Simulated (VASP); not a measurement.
A run of VASP 6.6.1:

INCAR

```
SYSTEM = Al
PREC = Accurate
ENCUT = 400
EDIFF = 1E-6
ISMEAR = 1
SIGMA = 0.1
LREAL = .FALSE.
LASPH = .TRUE.
NELM = 120
ALGO = Normal
ISIF = 2
LWAVE = .FALSE.
LCHARG = .FALSE.
LDIPOL = .TRUE.
IDIPOL = 3
DIPOL = 0.5 0.5 0.694
GGA = PE
NBANDS = 14
GGA_COMPAT = .FALSE.
NELMDL = -8
```

KPOINTS

```
regular mesh
0
G
  12 12 1
  0 0 0
```

The input POSCAR:

```
Al
1.0
    2.8758975626      0.0000000000      0.0000000000
    0.0000000000      2.8758975626      0.0000000000
    0.0000000000      0.0000000000     25.9119087061
Al
4
Direct
    0.0000000000      0.0000000000      0.5770240781
    0.5000000000      0.5000000000      0.6554342833
    0.0000000000      0.0000000000      0.7320191714
    0.5000000000      0.5000000000      0.8102560161
```

Potentials or basis: VASP PAW PBE potentials, release 64 (Al).

Run with:

```console
$ cat potpaw_PBE.64/Al/POTCAR > POTCAR
$ mpirun -np 1 vasp_std > vasp.out
```

Hardware: 1 thread of Intel Xeon 8481C, on a shared host.

Q: How long does it take, and how much memory?

A: Run time: 70 s on 1 thread of Intel Xeon 8481C, on a shared host, peak memory 0.26 GiB. Counts: scf iterations 27, k points 28.
